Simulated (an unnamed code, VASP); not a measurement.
FeO: VASP beside the unnamed code

INCAR

```
  PREC = Accurate
  ENCUT = 600
  EDIFF = 1E-6
  ISMEAR = -1
  SIGMA = 0.05
  LREAL = False
  LASPH = True
  NELM = 150
  ALGO = Normal
  ISIF = 3
  LWAVE = False
  LCHARG = False
  ISPIN = 2
  MAGMOM = 3 0
  LORBIT = 11
  LMAXMIX = 4
  GGA = RP
  IBRION = 2
  NSW = 80
  EDIFFG = -0.02
```

The input KPOINTS:

```
Automatic mesh
0
Gamma
  11 11 11
```

File POSCAR:

```
FeO
1.0
    0.0000000000      2.1554000000      2.1554000000
    2.1554000000      0.0000000000      2.1554000000
    2.1554000000      2.1554000000      0.0000000000
Fe O
1 1
Direct
    0.0000000000      0.0000000000      0.0000000000
    0.5000000000      0.5000000000      0.5000000000
```

File input.yaml:

```yaml
crystal:
  lattice:
    - [0.0, 2.1554, 2.1554]
    - [2.1554, 0.0, 2.1554]
    - [2.1554, 2.1554, 0.0]
  atoms:
    - { symbol: Fe, position: [0.0, 0.0, 0.0], spin: 3.0 }
    - { symbol: O, position: [0.5, 0.5, 0.5] }
kpoints:
  mp_grid: { grid: [11, 11, 11] }
scf:
  occupations: { method: fermi_dirac, width: 0.05 }
hamiltonian:
  xc: rpbe
  pseudopotentials: { kind: all_electron, lapw: { basis_error: 0.001 } }
magnetization:
  spin_polarized: true
output:
  forces: true
  stress: true
relax:
  f_tol: 0.02
  max_steps: 60
  cell: {}
```

Alike in both runs: task relaxation of cell and atoms; functional RPBE; k mesh 11 × 11 × 11; occupations fermi-dirac, width 0.05 eV; collinear spin.

|  | VASP | unnamed code |
| --- | --- | --- |
| version | VASP 6.6.1 | unnamed code |
| potentials or method | VASP PAW PBE potentials, release 64 (Fe, O), cutoff 600 eV | all-electron LAPW, scalar-relativistic |

VASP gave:

| Property | Result |
| --- | --- |
| net moment per atom (μB) | 2.00 |
| size of the moment on the site where the two differ most (μB) | 0.29 |
| relaxed volume (Å³/atom) | 10.31 |
| relaxed length of the cell vector where the two differ most (Å) | 3.078 |

Task: Which values does the unnamed code return?

Result: net moment per atom (μB): 2.00; size of the moment on the site where the two differ most (μB): 0.31; relaxed volume (Å³/atom): 10.31; relaxed length of the cell vector where the two differ most (Å): 3.078.

VASP's potentials were made for PBE, not for RPBE. Site moments also hang on the region over which each program counts them. The unnamed code ran all-electron here, and VASP with PAW potentials.

How long it took:

|  | VASP | unnamed code |
| --- | --- | --- |
| wall time | not given | 38 s |
| run on | 1 core | 2 threads |
| processor | Intel Xeon 8259CL | Arm Neoverse V1 |
| launch command | `mpirun -np 1 vasp_std > vasp.out` | `dft run input.yaml --threads 2 --pin off --max-ram 6144MiB --backend cpu --events-out ev --progress --plain --runs-dir out` |

Each run was timed once on a host shared with other jobs, which can slow it. The unnamed code's time covers its whole relaxation, of 5 steps. The unnamed code was a development build. These times show the scale of the cost.
